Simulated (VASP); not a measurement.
# H (Fm-3m) in VASP: notebook

The runs below take H through electric field gradients, with PBE.

All numbers are computed with VASP 6.6.1; they aren't measurements. Logs are shortened: lines on timing, memory, paths and dates and some standing lists are left out, and cuts for length are marked.

## (1) The cell of the first run

Symmetry: Fm-3m, No. 225, cubic system. The conventional cell has a = 2.268 Å, b = 2.268 Å, c = 2.268 Å, α = 90.00°, β = 90.00°, γ = 90.00°. Within 2.1 Å of H (site symmetry m-3m) lie 12 H at 1.60 Å.

## (2) Electric field gradients, PBE (volume scaled by 0.98)

The input, INCAR:

```
  PREC = Accurate
  ENCUT = 520
  EDIFF = 1E-8
  ISMEAR = -1
  SIGMA = 0.05
  LREAL = F
  LASPH = T
  NELM = 100
  ALGO = Normal
  ISIF = 2
  LWAVE = F
  LCHARG = F
  GGA = PE
  LEFG = T
  NBANDS = 6
```

The input, KPOINTS:

```
regular mesh
0
Gamma
  20 20 20
```

The input, POSCAR:

```
H
1.0
    0.0000000000      1.1341747626      1.1341747626
    1.1341747626      0.0000000000      1.1341747626
    1.1341747626      1.1341747626      0.0000000000
H
1
Direct
    0.0000000000      0.0000000000      0.0000000000
```

Potentials or basis: VASP PAW PBE potentials, release 64 (H).

On the command line:

```console
$ cat potpaw_PBE.64/H/POTCAR > POTCAR
$ mpirun -np 1 vasp_std > vasp.out
```

OUTCAR:

```text
PREC = Accurate
   ENCUT = 520
   EDIFF = 1E-8
   ISMEAR = -1
   LREAL = F
   LASPH = T
   NELM = 100
   ISIF = 2
   GGA = PE

 ion  position               nearest neighbor table
   1  0.000  0.000  0.000-

  LATTYP: Found a face centered cubic cell.
 ALAT       =     2.2683495252

  Lattice vectors:

 A1 = (   0.0000000000,   1.1341747626,   1.1341747626)
 A2 = (   1.1341747626,   0.0000000000,   1.1341747626)
 A3 = (   1.1341747626,   1.1341747626,   0.0000000000)

Analysis of symmetry for initial positions (statically):
=====================================================================
 Subroutine PRICEL returns:
 Original cell was already a primitive cell.

 Routine SETGRP: Setting up the symmetry group for a
 face centered cubic supercell.

 Subroutine GETGRP returns: Found 48 space group operations
 (whereof 48 operations were pure point group operations)
 out of a pool of 48 trial point group operations.

The static configuration has the point symmetry O_h .

Analysis of symmetry for dynamics (positions and initial velocities):
=====================================================================
 Subroutine PRICEL returns:
 Original cell was already a primitive cell.

 Routine SETGRP: Setting up the symmetry group for a
 face centered cubic supercell.

 Subroutine GETGRP returns: Found 48 space group operations
 (whereof 48 operations were pure point group operations)
 out of a pool of 48 trial point group operations.

The dynamic configuration has the point symmetry O_h .

 Subroutine INISYM returns: Found 48 space group operations
 (whereof 48 operations are pure point group operations),
 and found     1 'primitive' translations

----------------------------------------------------------------------------------------

                                     Primitive cell

  volume of cell :       2.9179

  direct lattice vectors                    reciprocal lattice vectors
     0.000000000  1.134174763  1.134174763    -0.440849168  0.440849168  0.440849168
     1.134174763  0.000000000  1.134174763     0.440849168 -0.440849168  0.440849168
     1.134174763  1.134174763  0.000000000     0.440849168  0.440849168 -0.440849168

  length of vectors
     1.603965331  1.603965331  1.603965331     0.763573157  0.763573157  0.763573157

  position of ions in fractional coordinates (direct lattice)
     0.000000000  0.000000000  0.000000000

  ion indices of the primitive-cell ions
   primitive index   ion index
                 1           1

----------------------------------------------------------------------------------------

 KPOINTS: regular mesh

Automatic generation of k-mesh.
 Grid dimensions read from file:
 generate k-points for:   20   20   20

 Generating k-lattice:

  Cartesian coordinates                     Fractional coordinates (reciprocal lattice)
    -0.022042458  0.022042458  0.022042458     0.050000000  0.000000000  0.000000000
     0.022042458 -0.022042458  0.022042458     0.000000000  0.050000000  0.000000000
     0.022042458  0.022042458 -0.022042458     0.000000000  0.000000000  0.050000000

  Length of vectors
     0.038178658  0.038178658  0.038178658

  Shift w.r.t. Gamma in fractional coordinates (k-lattice)
     0.000000000  0.000000000  0.000000000

 Subroutine IBZKPT returns following result:
 ===========================================

 Found    256 irreducible k-points:

 Following reciprocal coordinates:
            Coordinates               Weight
  0.000000  0.000000  0.000000      1.000000
  0.050000  0.000000  0.000000      8.000000
  0.100000  0.000000  0.000000      8.000000
  0.150000  0.000000  0.000000      8.000000
  0.200000  0.000000  0.000000      8.000000
  0.250000  0.000000  0.000000      8.000000
[... 16 lines left out ...]
 -0.400000  0.050000  0.000000     24.000000
 -0.350000  0.050000  0.000000     24.000000
 [... further k-points ...]
   k-points           NKPTS =    256   k-points in BZ     NKDIM =    256   number of bands    NBANDS=      6
   number of dos      NEDOS =    301   number of ions     NIONS =      1
   total plane-waves  NPLWV =   1728
   dimension x,y,z NGX =    12 NGY =   12 NGZ =   12
   dimension x,y,z NGXF=    24 NGYF=   24 NGZF=   24
   ions per type =               1
   NGX,Y,Z   is equivalent  to a cutoff of  12.44, 12.44, 12.44 a.u.
   NGXF,Y,Z  is equivalent  to a cutoff of  24.88, 24.88, 24.88 a.u.
 SYSTEM =  unknown system
   PREC   = accura    normal or accurate (medium, high low for compatibility)
   ISTART =      0    job   : 0-new  1-cont  2-samecut
   ICHARG =      2    charge: 1-file 2-atom 10-const
   ISPIN  =      1    spin polarized calculation?
   LNONCOLLINEAR =      F non collinear calculations
   LSORBIT =      F    spin-orbit coupling
   LASPH  =      T    aspherical Exc in radial PAW
   ENCUT  =  520.0 eV  38.22 Ry    6.18 a.u.   2.98  2.98  2.98*2*pi/ulx,y,z
   NELM   =    100;   NELMIN=  2; NELMDL= -5     # of ELM steps
   EDIFF  = 0.1E-07   stopping-criterion for ELM
   LREAL  =      F    real-space projection
   EDIFFG = 0.1E-06   stopping-criterion for IOM
   NSW    =      0    number of steps for IOM
   IBRION =     -1    ionic relax: 0-MD 1-quasi-New 2-CG
   NFREE  =      0    steps in history (QN), initial steepest desc. (CG)
   ISIF   =      2    stress and relaxation
   ISYM   =      2    0-nonsym 1-usesym 2-fastsym
   POTIM  = 0.5000    time-step for ionic-motion
   TEBEG  =    0.0;   TEEND  =   0.0 temperature during run
   PSTRESS=    0.0 pullay stress
   NELECT =       1.0000    total number of electrons
   NUPDOWN=      -1.0000    fix difference up-down
   EMIN   =  10.00;   EMAX   =-10.00  energy-range for DOS
   EFERMI =   0.00;   METHOD = LEGACY
   ISMEAR =    -1;   SIGMA  =   0.05  broadening in eV -4-tet -1-fermi 0-gaus
   EFERMI_NEDOS =   21; number of points for ismear=-14 and -15
   IALGO  =     38    algorithm
   IMIX   =      4    mixing-type and parameters
     AMIX     =   0.40;   BMIX     =  1.00
     AMIX_MAG =   1.60;   BMIX_MAG =  1.00
  volume/ion in A,a.u.               =       2.92        19.69
  Fermi-wavevector in a.u.,A,eV,Ry     =   1.145649  2.164962 17.857800  1.312511
  Thomas-Fermi vector in A             =   2.282336
   LORBIT       =      0    0 simple, 1 ext, 2 COOP (PROOUT), +10 PAW based schemes
   GGA     = PE    functional components
   LHFCALC =     F    Hartree Fock is set to
   AEXX    =    0.0000 exact exchange contribution
   IVDW    =     0    specifies the selected vdW correction
   LEPSILON=     F    determine dielectric tensor
   LRPA    =     F    only Hartree local field effects (RPA)
 non-spin polarized calculation
  energy-cutoff  :      520.00
  volume of cell :        2.92
 maximum number of plane-waves:        84
   NGX =  5   NGY =  5   NGZ =  5

 number of electron       1.0000000 magnetization

 Free energy of the ion-electron system (eV)
  ---------------------------------------------------
  ext. energy  EPLUGINS =         0.00000000
  ---------------------------------------------------
  free energy    TOTEN  =        -2.14534027 eV

  energy without entropy =       -2.14427702  energy(sigma->0) =       -2.14480865

 E-fermi :   3.0986     XC(G=0): -11.1744

 val. band max:        3.0693212430   @ k =   0.5000   0.1000   0.0500
 cond. band min:       3.1374275539   @ k =  -0.2500   0.3000   0.0500
 fundamental gap:      0.0681063108
 Fermi energy:         3.0986436747

 k-point     1 :       0.0000    0.0000    0.0000
  band No.  band energies     occupation
      1     -13.5935      2.00000
      2      59.1758      0.00000
      3      74.7631      0.00000
      4      74.7631      0.00000
      5      74.7631      0.00000
      6      78.1472      0.00000

 k-point     2 :       0.0500    0.0000    0.0000
  band No.  band energies     occupation
      1     -13.3806      2.00000
      2      57.7607      0.00000
      3      70.4890      0.00000
      4      73.2963      0.00000
      5      73.2963      0.00000
      6      78.2417      0.00000
[... 181 lines left out ...]
 k-point    23 :      -0.4000    0.0500    0.0000
  band No.  band energies     occupation
      1       0.7863      2.00000
      2      17.4127      0.00000
      3      55.2159      0.00000
      4      65.1231      0.00000
      5      67.4776      0.00000
      6      71.3063      0.00000

 k-point    24 :      -0.3500    0.0500    0.0000
  band No.  band energies     occupation
      1      -2.2103      2.00000
      2      22.2142      0.00000
      3      55.2879      0.00000
      4      65.4353      0.00000
      5      68.8655      0.00000
      6      72.5448      0.00000

 [... further k-points ...]
[... 5 lines left out ...]
  --------------------------------------------------------------------------------------
  -------------------------------------------------------------------------------------
  Total        0.0274941      0.0274941      0.0274941      0.0000000      0.0000000     -0.0000000
  in kB       15.0966112     15.0966112     15.0966112      0.0000000      0.0000000     -0.0000000
  external PRESSURE =      15.0966112 kB  Pullay stress =       0.0000000 kB

 VOLUME and BASIS-vectors are now :
 -----------------------------------------------------------------------------
  energy-cutoff  :      520.00
  volume of cell :        2.92
      direct lattice vectors                 reciprocal lattice vectors
     0.000000000  1.134174763  1.134174763    -0.440849168  0.440849168  0.440849168
     1.134174763  0.000000000  1.134174763     0.440849168 -0.440849168  0.440849168
     1.134174763  1.134174763  0.000000000     0.440849168  0.440849168 -0.440849168

 POSITION                                       TOTAL-FORCE (eV/Angst)
 -----------------------------------------------------------------------------------
      0.00000      0.00000      0.00000        -0.000000      0.000000      0.000000
 -----------------------------------------------------------------------------------
    total drift:                                0.000000     -0.000000      0.000000

  FREE ENERGIE OF THE ION-ELECTRON SYSTEM (eV)
  ---------------------------------------------------
  free  energy   TOTEN  =        -2.1453402698 eV

  energy  without entropy=       -2.1442770235  energy(sigma->0) =       -2.14480865

 Electric field gradients (V/A^2)
---------------------------------------------------------------------
 ion       V_xx      V_yy      V_zz      V_xy      V_xz      V_yz
---------------------------------------------------------------------
   1      -0.000    -0.000    -0.000    -0.001    -0.001    -0.001
---------------------------------------------------------------------

 Electric field gradients after diagonalization (V/A^2)
 (convention: |V_zz| > |V_xx| > |V_yy|)
----------------------------------------------------------------------
 ion       V_xx      V_yy      V_zz     asymmetry (V_yy - V_xx)/ V_zz
----------------------------------------------------------------------
   1       0.001     0.001    -0.001       0.000
----------------------------------------------------------------------

           NMR quadrupolar parameters

 Cq : quadrupolar parameter    Cq=e*Q*V_zz/h
 eta: asymmetry parameters     (V_yy - V_xx)/ V_zz
 Q  : nuclear electric quadrupole moment in mb (millibarn)
----------------------------------------------------------------------
 ion       Cq(MHz)       eta       Q (mb)
----------------------------------------------------------------------
   1      -0.000       0.000       1.000
----------------------------------------------------------------------
```

Wall time 2.3 s (1 thread of Intel Xeon 6975P-C, shared host); peak memory 0.1 GiB.

What came out:

```yaml
Free_energy: -2.1453 eV
Pressure: 1.5 GPa
```

Caveat: without QUAD_EFG the Cq values of the log hold for a quadrupole moment of 1 mb, not for the nuclei.

## (3) Electric field gradients, PBE (volume scaled by 1.02)

The input, INCAR:

```
PREC     = Accurate       # precision mode
ENCUT    = 520            # plane-wave cutoff, eV
EDIFF    = 1E-8           # SCF threshold, eV
ISMEAR   = -1             # smearing method
SIGMA    = 0.05           # smearing width, eV
LREAL    = False          # projectors in reciprocal space
LASPH    = True           # aspherical terms in the spheres
NELM     = 100            # most SCF steps
ALGO     = Normal         # electronic algorithm
ISIF     = 2              # what is computed and relaxed
LWAVE    = False          # write WAVECAR
LCHARG   = False          # write CHGCAR
GGA      = PE             # functional
LEFG     = True         
NBANDS   = 6              # bands
```

The input, KPOINTS:

```
Automatic mesh
0
Gamma
  20 20 20
```

The input, POSCAR:

```
H
1.0
    0.0000000000      1.1494004017      1.1494004017
    1.1494004017      0.0000000000      1.1494004017
    1.1494004017      1.1494004017      0.0000000000
H
1
Direct
    0.0000000000      0.0000000000      0.0000000000
```

Potentials or basis: VASP PAW PBE potentials, release 64 (H).

On the command line:

```console
$ cat potpaw_PBE.64/H/POTCAR > POTCAR
$ mpirun -np 1 vasp_std > vasp.out
```

OUTCAR:

```text
PREC = Accurate
   ENCUT = 520
   EDIFF = 1E-8
   ISMEAR = -1
   LREAL = False
   LASPH = True
   NELM = 100
   ISIF = 2
   GGA = PE

 ion  position               nearest neighbor table
   1  0.000  0.000  0.000-

  LATTYP: Found a face centered cubic cell.
 ALAT       =     2.2988008034

  Lattice vectors:

 A1 = (   0.0000000000,   1.1494004017,   1.1494004017)
 A2 = (   1.1494004017,   0.0000000000,   1.1494004017)
 A3 = (   1.1494004017,   1.1494004017,   0.0000000000)

Analysis of symmetry for initial positions (statically):
=====================================================================
 Subroutine PRICEL returns:
 Original cell was already a primitive cell.

 Routine SETGRP: Setting up the symmetry group for a
 face centered cubic supercell.
[... 396 lines left out ...]
  in kB      -27.8341807    -27.8341807    -27.8341807     -0.0000000     -0.0000000      0.0000000
  external PRESSURE =     -27.8341807 kB  Pullay stress =       0.0000000 kB

 VOLUME and BASIS-vectors are now :
 -----------------------------------------------------------------------------
  energy-cutoff  :      520.00
  volume of cell :        3.04
      direct lattice vectors                 reciprocal lattice vectors
     0.000000000  1.149400402  1.149400402    -0.435009418  0.435009418  0.435009418
     1.149400402  0.000000000  1.149400402     0.435009418 -0.435009418  0.435009418
     1.149400402  1.149400402  0.000000000     0.435009418  0.435009418 -0.435009418

 POSITION                                       TOTAL-FORCE (eV/Angst)
 -----------------------------------------------------------------------------------
      0.00000      0.00000      0.00000         0.000000     -0.000000      0.000000
 -----------------------------------------------------------------------------------
    total drift:                               -0.000000     -0.000000     -0.000000

  FREE ENERGIE OF THE ION-ELECTRON SYSTEM (eV)
  ---------------------------------------------------
  free  energy   TOTEN  =        -2.1450539475 eV

  energy  without entropy=       -2.1439957678  energy(sigma->0) =       -2.14452486

 Electric field gradients (V/A^2)
---------------------------------------------------------------------
 ion       V_xx      V_yy      V_zz      V_xy      V_xz      V_yz
---------------------------------------------------------------------
   1       0.000     0.000    -0.000    -0.001    -0.001    -0.001
---------------------------------------------------------------------

 Electric field gradients after diagonalization (V/A^2)
 (convention: |V_zz| > |V_xx| > |V_yy|)
----------------------------------------------------------------------
 ion       V_xx      V_yy      V_zz     asymmetry (V_yy - V_xx)/ V_zz
----------------------------------------------------------------------
   1       0.001     0.001    -0.002       0.000
----------------------------------------------------------------------

           NMR quadrupolar parameters

 Cq : quadrupolar parameter    Cq=e*Q*V_zz/h
 eta: asymmetry parameters     (V_yy - V_xx)/ V_zz
 Q  : nuclear electric quadrupole moment in mb (millibarn)
----------------------------------------------------------------------
 ion       Cq(MHz)       eta       Q (mb)
----------------------------------------------------------------------
   1      -0.000       0.000       1.000
----------------------------------------------------------------------
```

stdout:

```text
POSCAR found type information on POSCAR H
 POSCAR found :  1 types and       1 ions
 scaLAPACK will be used
 LDA part: xc-table for (Slater+PW92), standard interpolation
 POSCAR, INCAR and KPOINTS ok, starting setup
 FFT: planning ... GRIDC
 FFT: planning ... GRID_SOFT
 FFT: planning ... GRID
 WAVECAR not read
 entering main loop
ion   1
```

It took 2.1 s on 1 thread of Intel Xeon 6975P-C, shared host; peak memory 0.1 GiB.

Results:

- Free energy: -2.1451 eV
- Pressure: -2.8 GPa

Caveat: without QUAD_EFG the Cq values of the log hold for a quadrupole moment of 1 mb, not for the nuclei.
